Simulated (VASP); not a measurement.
Runs of VASP 6.6.1 on BN. The structure is that of space group P6_3/mmc (No. 194), or close to it. The cells are those of the table. 

```csv
task,cell,gap on the mesh (eV),pressure (GPa)
relaxation of shape and atoms at fixed volume,"relaxed from a = 2.482, b = 2.482, c = 6.486 Å, angles 90.0, 90.0, 120.0°, 4 atoms",4.18,0.8
single point,"a = 2.504, b = 2.504, c = 6.369 Å, angles 90.0, 90.0, 120.0°, 4 atoms",4.18,1.0
single point,"a = 2.511, b = 2.511, c = 7.117 Å, angles 90.0, 90.0, 120.0°, 4 atoms",4.36,-1.7
relaxation of shape and atoms at fixed volume,"relaxed from a = 2.478, b = 2.478, c = 6.302 Å, angles 90.0, 90.0, 120.0°, 4 atoms",(a),2.3
```

Alike in all rows: level PBE+D4; potentials or basis VASP PAW PBE potentials, release 64 (B, N); no spin polarisation; k mesh 12 × 12 × 4; cutoff (eV) 600; smearing gaussian 0.02 eV.

Q: Fill in the values left out.

A: (a) 4.13.

A k mesh can miss the band edges.

Timing: 4 timed runs behind this (inputs of 4 atoms) took 19 to 80 s of wall time each, on one MPI rank of AMD EPYC (Zen 3) or Intel Xeon 8481C. The hosts were shared, so the times are rough.
